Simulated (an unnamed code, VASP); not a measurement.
Two plane-wave programs on LiNbO3

INCAR

```
SYSTEM = LiNbO3
PREC     = Accurate       ! precision mode
ENCUT    = 520            ! plane-wave cutoff, eV
EDIFF    = 1E-6           ! SCF threshold, eV
ISMEAR   = 0              ! smearing method
SIGMA    = 0.05           ! smearing width, eV
LREAL    = .FALSE.        ! projectors in reciprocal space
LASPH    = .TRUE.         ! aspherical terms in the spheres
NELM     = 60             ! most SCF steps
ALGO     = Normal         ! electronic algorithm
ISIF     = 2              ! what is computed and relaxed
LWAVE    = .FALSE.        ! write WAVECAR
LCHARG   = .FALSE.        ! write CHGCAR
GGA      = PE             ! functional
NBANDS   = 45             ! bands
```

Contents of KPOINTS:

```
regular mesh
0
G
  6 6 6
  0 0 0
```

Contents of POSCAR:

```
LiNbO3
1.0
    2.6115578418      1.5077836230      4.5982666595
   -2.6115578418      1.5077836230      4.5982666595
    0.0000000000     -3.0155672459      4.5982666595
Li Nb O
2 2 6
Direct
    0.2498465973      0.2500767014      0.2500767014
    0.7498465973      0.7500767014      0.7500767014
   -0.0005588697      0.0012573510     -0.0006984813
    0.4994411303      0.4993015187      0.5012573510
    0.1338258030      0.3599882868      0.7517942323
    0.7464115353      0.1365615283      0.3758102919
    0.3730745666      0.7517942323      0.1207395232
    0.8730745666      0.6207395232      0.2517942323
    0.2464115353      0.8758102919      0.6365615283
    0.6338258030      0.2517942323      0.8599882868
```

Input for the unnamed code:

```yaml
crystal:
  lattice:
    - [2.6115578418, 1.507783623, 4.5982666595]
    - [-2.6115578418, 1.507783623, 4.5982666595]
    - [0.0, -3.0155672459, 4.5982666595]
  atoms:
    - { symbol: Li, position: [0.2498465973, 0.2500767014, 0.2500767014] }
    - { symbol: Li, position: [0.7498465973, 0.7500767014, 0.7500767014] }
    - { symbol: Nb, position: [-0.0005588697, 0.001257351, -0.0006984813] }
    - { symbol: Nb, position: [0.4994411303, 0.4993015187, 0.501257351] }
    - { symbol: O, position: [0.133825803, 0.3599882868, 0.7517942323] }
    - { symbol: O, position: [0.7464115353, 0.1365615283, 0.3758102919] }
    - { symbol: O, position: [0.3730745666, 0.7517942323, 0.1207395232] }
    - { symbol: O, position: [0.8730745666, 0.6207395232, 0.2517942323] }
    - { symbol: O, position: [0.2464115353, 0.8758102919, 0.6365615283] }
    - { symbol: O, position: [0.633825803, 0.2517942323, 0.8599882868] }
basis:
  ecutwfc: 420
kpoints:
  mp_grid: { grid: [6, 6, 6] }
hamiltonian:
  xc: pbe
scf:
  occupations: { method: gaussian, width: 0.05 }
output:
  forces: true
  stress: true
  eigenvalues: true
```

Change from the starting cell: mode 26 (493.0 1/cm) frozen in, largest displacement +0.050 Å.

Alike in both runs: task single point; functional PBE; k mesh 6 × 6 × 6; occupations gaussian, width 0.05 eV; no spin polarisation.

```csv
,VASP,unnamed code
version,VASP 6.6.1,unnamed code
potentials or method,"VASP PAW PBE potentials, release 64 (Li_sv, Nb_sv, O), cutoff 520 eV","scalar-relativistic, plane waves, PAW"
valence electrons in the cell,68,68
```

VASP gave:

| Item | Value |
| --- | --- |
| gap on the k mesh at the Fermi level (eV) | 2.50 |
| least direct gap on the mesh (eV) | 2.63 |
| rms of the force components (eV/Å) | 0.315 |

Problem. What did the unnamed code give for the same quantities?

Solution. gap on the k mesh at the Fermi level (eV): 2.51; least direct gap on the mesh (eV): 2.64; rms of the force components (eV/Å): 0.316.

Atom by atom the forces differ by 0.009 eV/Å (rms over components).

Noted on VASP's run: the cutoff is short for stress, so the pressure is rough.

Cost of the runs:

|  | unnamed code | VASP |
| --- | --- | --- |
| wall time | 13 s | not given |
| run on | 2 threads | 1 core |
| processor | AMD EPYC 7R43 (Zen 3) | Intel Xeon 6975P-C (Granite Rapids) |
| launch command | `dft run input.yaml --threads 2 --pin off --max-ram 5120MiB --backend cpu --events-out ev --progress --plain --runs-dir out` | `mpirun -np 1 vasp_std > vasp.out` |

Each run was timed once on a host shared with other jobs, which can slow it. A time includes anything else that the run computed. The unnamed code was a development build.
